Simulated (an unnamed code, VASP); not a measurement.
One calculation of Be4Ge3Pt, two programs

Contents of INCAR:

```
  PREC = Accurate
  ENCUT = 570
  EDIFF = 1E-7
  ISMEAR = 0
  SIGMA = 0.1
  LREAL = False
  LASPH = True
  NELM = 120
  ALGO = Normal
  ISIF = 3
  LWAVE = False
  LCHARG = False
  GGA = PE
  IBRION = 2
  NSW = 90
  EDIFFG = -0.04
  GGA_COMPAT = False
  NELMIN = 4
```

Contents of KPOINTS:

```
regular mesh
0
Gamma
  4 4 4
```

POSCAR

```
Be4Ge3Pt
1.0
    4.8419015290      0.0000000000      0.0000000000
    0.0000000000      4.8419015290      0.0000000000
    0.0000000000      0.0000000000      4.8419015290
Be Ge Pt
4 3 1
Direct
    0.2350000000      0.2350000000      0.2350000000
    0.2350000000      0.7650000000      0.7650000000
    0.7650000000      0.7650000000      0.2350000000
    0.7650000000      0.2350000000      0.7650000000
    0.5000000000      0.0000000000      0.0000000000
    0.0000000000      0.5000000000      0.0000000000
    0.0000000000      0.0000000000      0.5000000000
    0.0000000000      0.0000000000      0.0000000000
```

Input for the unnamed code:

```yaml
crystal:
  lattice:
    - [4.841901529, 0.0, 0.0]
    - [0.0, 4.841901529, 0.0]
    - [0.0, 0.0, 4.841901529]
  atoms:
    - { symbol: Be, position: [0.235, 0.235, 0.235] }
    - { symbol: Be, position: [0.235, 0.765, 0.765] }
    - { symbol: Be, position: [0.765, 0.765, 0.235] }
    - { symbol: Be, position: [0.765, 0.235, 0.765] }
    - { symbol: Ge, position: [0.5, 0.0, 0.0] }
    - { symbol: Ge, position: [0.0, 0.5, 0.0] }
    - { symbol: Ge, position: [0.0, 0.0, 0.5] }
    - { symbol: Pt, position: [0.0, 0.0, 0.0] }
basis:
  ecutwfc: 420
kpoints:
  mp_grid: { grid: [4, 4, 4] }
hamiltonian:
  xc: pbe
scf:
  occupations: { method: gaussian, width: 0.1 }
  lower_state_search: "off"
output:
  forces: true
  stress: true
  eigenvalues: true
relax:
  adjacent_minimum: "off"
  f_tol: 0.04
  max_steps: 70
  cell: { stress_tol: 0.4 }
```

Alike in both runs: task relaxation of cell and atoms; functional PBE; k mesh 4 × 4 × 4; occupations gaussian, width 0.1 eV; no spin polarisation.

```csv
,VASP,unnamed code
version,VASP 6.6.1,unnamed code
potentials or method,"VASP PAW PBE potentials, release 64 (Be, Ge_d, Pt_sv_GW)","scalar-relativistic, plane waves, PAW"
plane-wave cutoff (eV),570,420
valence electrons in the cell,68,68
```

|  | VASP | unnamed code | unnamed code less VASP |
| --- | --- | --- | --- |
| gap on the k mesh at the Fermi level, each at its own relaxed structure (eV) | none | none | - |
| relaxed volume (Å³/atom) | 18.67 | 15.55 | -3.117 |
| relaxed length of the cell vector where the two differ most in proportion (Å) | 5.306 | 4.992 | -0.3134 |

A gap of «none» marks a metal or a gap that the smearing closes. One of these differences is far larger than is usual between the two programs; its cause wasn't traced.

Spin-orbit coupling is off throughout. Noted on VASP's run: the volume moved by over 15 %.

Cost of the runs:

|  | unnamed code | VASP |
| --- | --- | --- |
| wall time | 61 s | not given |
| run on | 1 thread | 1 core |
| processor | Arm Neoverse V2 | Intel Xeon Platinum 8488C (Sapphire Rapids) |
| launch command | `dft run input.yaml --threads 1 --pin off --max-ram 2560MiB --backend cpu --events-out ev --progress --plain --runs-dir out` | `mpirun -np 1 vasp_std > vasp.out` |

Each time is that of a single run on a shared host, so it is rough. The unnamed code's time covers its whole relaxation, of 13 steps. The unnamed code was a development build. These times show the scale of the cost.
